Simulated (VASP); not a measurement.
A run of VASP 6.6.1:

The input POSCAR:

```
LaPt2
1.0
    0.0000000000      3.8870000000      3.8870000000
    3.8870000000      0.0000000000      3.8870000000
    3.8870000000      3.8870000000      0.0000000000
La Pt
2 4
Direct
    0.5000000000      0.5000000000      0.5000000000
    0.7500000000      0.7500000000      0.7500000000
    0.1250000000      0.1250000000      0.1250000000
    0.6250000000      0.1250000000      0.1250000000
    0.1250000000      0.1250000000      0.6250000000
    0.1250000000      0.6250000000      0.1250000000
```

Contents of INCAR.step1:

```
SYSTEM = LaPt2
PREC = Accurate ; ENCUT = 520
EDIFF = 1E-6 ; ISMEAR = -1
SIGMA = 0.05 ; LREAL = .False.
LASPH = .True. ; NELM = 100
ALGO = Fast ; ISIF = 2
LWAVE = .False. ; LCHARG = .True.
LMAXMIX = 6 ; GGA = PE
NBANDS = 40
```

Contents of KPOINTS.step1:

```
regular mesh
0
Gamma
  8 8 8
  0 0 0
```

INCAR.step2

```
SYSTEM = LaPt2
PREC = Accurate ; ENCUT = 520
EDIFF = 1E-6 ; ISMEAR = -5
SIGMA = 0.05 ; LREAL = .False.
LASPH = .True. ; NELM = 100
ALGO = Fast ; ISIF = 2
LWAVE = .False. ; LCHARG = .False.
LMAXMIX = 6 ; GGA = PE
LORBIT = 11 ; NBANDS = 40
NEDOS = 1001 ; ICHARG = 11
```

File KPOINTS.step2:

```
regular mesh
0
Gamma
  12 12 12
  0 0 0
```

Potentials or basis: VASP PAW PBE potentials, release 64 (La, Pt).

The run is started by

```sh
$ cat potpaw_PBE.64/La/POTCAR potpaw_PBE.64/Pt/POTCAR > POTCAR
$ cp INCAR.step1 INCAR
$ cp KPOINTS.step1 KPOINTS
$ mpirun -np 1 vasp_std > vasp.out
$ cp INCAR.step2 INCAR
$ cp KPOINTS.step2 KPOINTS
$ mpirun -np 1 vasp_std > vasp.out
```

Hardware: 1 thread of Intel(R) Xeon(R) 6975P-C (Granite Rapids), on a shared host.

Q: How long does it take, and how much memory?

A: It took 28 min on 1 thread of Intel(R) Xeon(R) 6975P-C (Granite Rapids), on a shared host, peak memory 0.46 GiB. Counts: k points 72.
